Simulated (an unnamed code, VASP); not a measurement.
# Mo in VASP and in the unnamed code

```
Mo
1.0
    -1.48233    1.48233    1.77880
     1.48233   -1.48233    1.77880
     1.48233    1.48233   -1.77880
Mo
1
Direct
  0.00000 0.00000 0.00000
```

Alike in both runs: task single point; functional r2SCAN; k mesh 30 × 30 × 30; occupations gaussian, width 0.15 eV; no spin polarisation.

|  | VASP | unnamed code |
| --- | --- | --- |
| version | VASP 6.6.1 | unnamed code |
| potentials or method | VASP PAW PBE potentials, release 64 (Mo_sv) | scalar-relativistic, plane waves, PAW |
| plane-wave cutoff (eV) | 520 | 500 |
| valence electrons in the cell | 14 | 14 |

The unnamed code gave:

* gap on the k mesh at the Fermi level (eV): none
* pressure (GPa): 3.3
* traceless stress, the component that is largest in VASP (GPa): -22.53

**Question.** Estimate VASP's values.

**Answer.** gap on the k mesh at the Fermi level (eV): none; pressure (GPa): 4.4; traceless stress, the component that is largest in VASP (GPa): -22.48.

VASP's potentials were made for PBE, not for r2SCAN. A gap of «none» marks a metal or a gap that the smearing closes.

Run times:

- unnamed code: 76 s of wall time on 1 thread of an Intel Xeon at 2.5 GHz (Skylake/Cascade Lake), started by `dft run input.yaml --threads 1 --pin off --max-ram 2560MiB --backend cpu --events-out ev --progress --plain --runs-dir out`.

Each time is that of a single run on a shared host, so it is rough. A time includes anything else that the run computed. The unnamed code was a development build.
